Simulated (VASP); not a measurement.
Wanted: the native input for a VASP 6.6.1 run.

- Task: single point
- Functional: PBEsol
- Potentials or basis: VASP PAW PBE potentials, release 64 (Zr_sv, H)
- Cutoff: 520 eV
- k mesh: 3 × 2 × 3
- Occupations: gaussian, width 0.05 eV
- Spin: no spin polarisation
- Dipole correction: no
- Further INCAR settings: ALGO = Normal; EDIFF = 1e-07; NBANDS = 84

The structure of Zr12H (a cell with a defect) lies in POSCAR:

```
Zr12H
1.0
    6.4600000000      0.0000000000      0.0000000000
   -4.8450000000      8.3917860000      0.0000000000
    0.0000000000      0.0000000000      5.1453900000
Zr H
12 1
Direct
    0.0022538201      0.0019914712     -0.0048822344
    0.1614281107      0.2183293282      0.4931332708
   -0.0006244605      0.3305933922     -0.0038230338
    0.1813871717      0.5586993043      0.5090131166
    0.0053026103      0.6723357817     -0.0036265473
    0.1682436807      0.8906192317      0.4995094638
    0.4982213591     -0.0027199216      0.0005811027
    0.6599511305      0.2122720956      0.4989893866
    0.4930728772      0.3301840633     -0.0118408906
    0.6618498660      0.5568768079      0.4983820468
    0.5051324765      0.6708051182      0.0055097864
    0.6670994620      0.8864032043      0.5055610945
    0.8295392217      0.4443695299      0.1672590416
```

These files were run (other wordings do the same):

INCAR

```
PREC = Accurate
ENCUT = 520
EDIFF = 1E-7
ISMEAR = 0
SIGMA = 0.05
LREAL = F
LASPH = T
NELM = 100
ALGO = Normal
ISIF = 2
LWAVE = F
LCHARG = F
GGA = PS
NBANDS = 84
```

KPOINTS

```
Automatic mesh
0
Gamma
  3 2 3
```

Potentials or basis: VASP PAW PBE potentials, release 64 (Zr_sv, H).

The run is started by

```sh
$ cat potpaw_PBE.64/Zr_sv/POTCAR potpaw_PBE.64/H/POTCAR > POTCAR
$ mpirun -np 1 vasp_std > vasp.out
```

It gave:

```json
{
 "Pressure": "-2.1 GPa",
 "Largest force": "0.534 eV/Å",
 "Band gap on the k mesh": "zero (an odd number of electrons rules out a gap without spin polarisation)"
}
```

Caveat: the k points lie up to 0.41 Å⁻¹ apart, too coarse for converged energies and pressures of a metal; the PAW data sets were made with another functional, which shifts forces and pressure a little.

Wall time 4.7 min on 1 thread of AMD EPYC 9R14 (Zen 4) (shared host), peak memory 0.39 GiB.
